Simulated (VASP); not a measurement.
Set up this calculation in VASP 6.6.1, as the native input.

```
Task                   : single point
Functional             : PBE
Potentials or basis    : VASP PAW PBE potentials, release 64 (Co, Sc_sv, Al, Fe)
Cutoff                 : 400 eV
k mesh                 : 1 × 1 × 1, shifted
Occupations            : fermi-dirac, width 0.0827 eV
Spin                   : no spin polarisation
Dipole correction      : no
Mended                 : yes
Further INCAR settings : LREAL = Auto; ALGO = Normal; EDIFF = 1e-06; NBANDS = 100; ISYM = -1
```

The structure of Sc5Al3Fe3Co9 lies in POSCAR:

```
Sc5Al3Fe3Co9
1.0
    6.7732930000      0.1414810000     -0.1319230000
    0.1414810000      6.2815280000      0.1206830000
   -0.1319230000      0.1206830000      7.0232830000
Co Sc Al Fe
9 5 3 3
Direct
    0.5264033294      0.2306852282      0.1825046664
    0.7675423942      0.5640529329      0.0949515910
    0.1807214915      0.4732182551      0.9335749282
    0.5060884656      0.0256927266      0.5526670409
    0.7810227352      0.1953113388      0.4986823262
    0.2975676722      0.7102372101      0.6118501081
    0.8954025769      0.2245404280      0.1371573638
    0.3888365141      0.8719559627      0.2967628128
    0.0162849497      0.8315533330      0.0300079049
    0.5754772451      0.3124128327      0.8399935994
    0.4638276007      0.7651750815      0.9423904610
    0.9615125369      0.6441479798      0.6892493023
    0.1192806654      0.5342995121      0.2945212367
    0.6308348678      0.5557049057      0.4368463428
    0.0534275662     -0.0214526040      0.4257364098
    1.0536267812      0.1858732148      0.7691640603
    0.2296337510      0.1151543427      0.0945614468
    0.3254515683      0.3412888896      0.6050402326
    0.7625240086      0.9705876825      0.8140221634
    0.7389050603      0.9136772484      0.2255061146
```

One way to write it, as run:

INCAR

```
SYSTEM = Sc5Al3Fe3Co9
  ALGO = Normal
  EDIFF = 1E-6
  ENCUT = 400
  GGA = PE
  GGA_COMPAT = .FALSE.
  ISIF = 2
  ISMEAR = -1
  ISYM = -1
  LASPH = .TRUE.
  LCHARG = .FALSE.
  LREAL = Auto
  LWAVE = .FALSE.
  NBANDS = 100
  NELM = 120
  PREC = Accurate
  SIGMA = 0.0827
```

KPOINTS

```
explicit points
1
Reciprocal
  0.25000000   0.25000000   0.25000000 1
```

Potentials or basis: VASP PAW PBE potentials, release 64 (Co, Sc_sv, Al, Fe).

Run with:

```bash
$ cat potpaw_PBE.64/Co/POTCAR potpaw_PBE.64/Sc_sv/POTCAR potpaw_PBE.64/Al/POTCAR potpaw_PBE.64/Fe/POTCAR > POTCAR
$ mpirun -np 1 vasp_std > vasp.out
```

Results of the run:

The pressure is -4.3 GPa. The largest force is 2.409 eV/Å and the band gap on the k mesh is zero (an odd number of electrons rules out a gap without spin polarisation).

Caveat: the atoms stand as in a frame of molecular dynamics; the run has no spin polarisation.

Wall time 2.8 min on 1 thread of Intel(R) Xeon(R) Platinum 8488C (Sapphire Rapids) (shared host), peak memory 0.32 GiB.
